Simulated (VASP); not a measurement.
A run of VASP 6.6.1:

Contents of INCAR:

```
PREC = Accurate ; ENCUT = 600
EDIFF = 1E-6 ; ISMEAR = 0
SIGMA = 0.1 ; LREAL = F
LASPH = T ; NELM = 120
ALGO = Normal ; ISIF = 2
LWAVE = F ; LCHARG = F
GGA = PE ; IVDW = 12
NBANDS = 18 ; GGA_COMPAT = F
```

File KPOINTS:

```
regular mesh
0
Gamma
  6 6 6
```

The input POSCAR:

```
C4N
1.0
   -2.5998411100      2.5998411100      2.5998411100
    2.5998411100     -2.5998411100      2.5998411100
    2.5998411100      2.5998411100     -2.5998411100
C N
4 1
Direct
    0.0000000000      0.6305807800      0.0000000000
    0.3694192200      0.3694192200      0.3694192200
    0.0000000000      0.0000000000      0.6305807800
    0.6305807800      0.0000000000      0.0000000000
    0.0000000000      0.0000000000      0.0000000000
```

Potentials or basis: VASP PAW PBE potentials, release 64 (C, N).

Run with:

```console
$ cat potpaw_PBE.64/C/POTCAR potpaw_PBE.64/N/POTCAR > POTCAR
$ mpirun -np 1 vasp_std > vasp.out
```

Hardware: 1 thread of Intel Xeon 8481C, with other jobs on the host.

Question: Estimate the wall time of this run.

Answer: It took 22 s on 1 thread of Intel Xeon 8481C, with other jobs on the host, peak memory 0.2 GiB. Counts: scf iterations 13, k points 16.
